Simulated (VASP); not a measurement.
Here is a VASP 6.6.1 calculation.

File INCAR:

```
SYSTEM = ZnRe
PREC = Accurate ; ENCUT = 560
EDIFF = 1E-6 ; ISMEAR = -1
SIGMA = 0.08 ; LREAL = .False.
LASPH = .True. ; NELM = 200
ALGO = Normal ; ISIF = 2
LWAVE = .False. ; LCHARG = .False.
ISPIN = 2 ; MAGMOM = 0 1.5
LORBIT = 11 ; LMAXMIX = 4
GGA = PS ; NBANDS = 24
GGA_COMPAT = .False.
```

KPOINTS

```
Automatic mesh
0
Gamma
  16 16 9
  0 0 0
```

File POSCAR:

```
ZnRe
1.0
    2.7482183437      0.0000000000      0.0000000000
   -1.3741091718      2.3800269008      0.0000000000
    0.0000000000      0.0000000000      4.4940660000
Zn Re
1 1
Direct
    0.0000000000      0.0000000000      0.0000000000
    0.3333333333      0.6666666667      0.5000000000
```

Potentials or basis: VASP PAW PBE potentials, release 64 (Zn, Re_sv_GW).

The run is started by

```sh
$ cat potpaw_PBE.64/Zn/POTCAR potpaw_PBE.64/Re_sv_GW/POTCAR > POTCAR
$ mpirun -np 1 vasp_std > vasp.out
```

**Question.** Estimate the pressure.

**Answer.** -9.7 GPa.

**Question.** What does it give for the net moment?

**Answer.** 0.00 μB per cell.

Stress tensor (GPa, compression positive):
```
-9.84  0.00  0.00
 0.00 -9.84  0.00
 0.00  0.00 -9.44
```

Caveat: the cell stands under tension; the PAW data sets were made with another functional, which shifts forces and pressure a little.

Cost: the PBEsol single point behind this (2 atoms in its input) needed 2 min on one MPI rank of Intel Xeon Platinum 8488C (Sapphire Rapids). The host was shared with other jobs, which can slow a run.
